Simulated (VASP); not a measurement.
A run of VASP 6.6.1:

The input INCAR:

```
SYSTEM = AgTe6Mo6
AGGAC    = 1.0          
AGGAX    = 1.0          
ALDAC    = 0.0          
ALDAX    = 1.0          
ALGO     = Normal         ! electronic algorithm
EDIFF    = 1E-6           ! SCF threshold, eV
ENCUT    = 400            ! plane-wave cutoff, eV
GGA      = B5             ! functional
GGA_COMPAT= .FALSE.      
ISIF     = 2              ! what is computed and relaxed
ISMEAR   = -1             ! smearing method
LASPH    = .TRUE.         ! aspherical terms in the spheres
LCHARG   = .TRUE.         ! write CHGCAR
LELF     = .TRUE.         ! ELF
LREAL    = .FALSE.        ! projectors in reciprocal space
LVHAR    = .TRUE.       
LWAVE    = .FALSE.        ! write WAVECAR
NBANDS   = 78             ! bands
NELM     = 120            ! most SCF steps
PREC     = Accurate       ! precision mode
SIGMA    = 0.1            ! smearing width, eV
```

KPOINTS

```
Automatic mesh
0
Gamma
  3 3 3
  0 0.5 0
```

File POSCAR:

```
AgTe6Mo6
1.0
    7.5527690000      0.0156090000     -0.4770380000
   -0.3534090000      7.2860070000      1.6811350000
    0.5902850000      0.2756700000      6.2605380000
Te Mo Ag
6 6 1
Direct
    0.2745420000      0.7802770000      0.9466710000
    0.9382710000      0.0223430000      0.8141930000
    0.9245540000      0.0323070000      0.3153760000
    0.6821010000      0.3011520000      0.4190850000
    0.4598000000      0.4202860000      0.7512040000
    0.7908580000      0.3203880000      0.9645200000
    0.1661020000      0.6567690000      0.5484830000
    0.4573330000      0.0749330000      0.1261220000
    0.1703550000      0.3665930000      0.1044030000
    0.2916220000      0.1233080000      0.5645120000
    0.9120570000      0.6595420000      0.1672470000
    0.7700090000      0.7030850000      0.6666490000
    0.5226090000      0.6643170000      0.3015150000
```

Potentials or basis: VASP PAW PBE potentials, release 64 (Te, Mo_sv, Ag).

Launch:

```bash
$ cat potpaw_PBE.64/Te/POTCAR potpaw_PBE.64/Mo_sv/POTCAR potpaw_PBE.64/Ag/POTCAR > POTCAR
$ mpirun -np 1 vasp_std > vasp.out
```

Hardware: 1 thread of Intel(R) Xeon(R) Platinum 8259CL CPU @ 2.50GHz (Skylake/Cascade Lake), on a shared host.

Estimate the wall time of this run.

Wall time 11 min on 1 thread of Intel(R) Xeon(R) Platinum 8259CL CPU @ 2.50GHz (Skylake/Cascade Lake), with other jobs on the host, peak memory 0.42 GiB. Counts: scf iterations 20, k points 14.
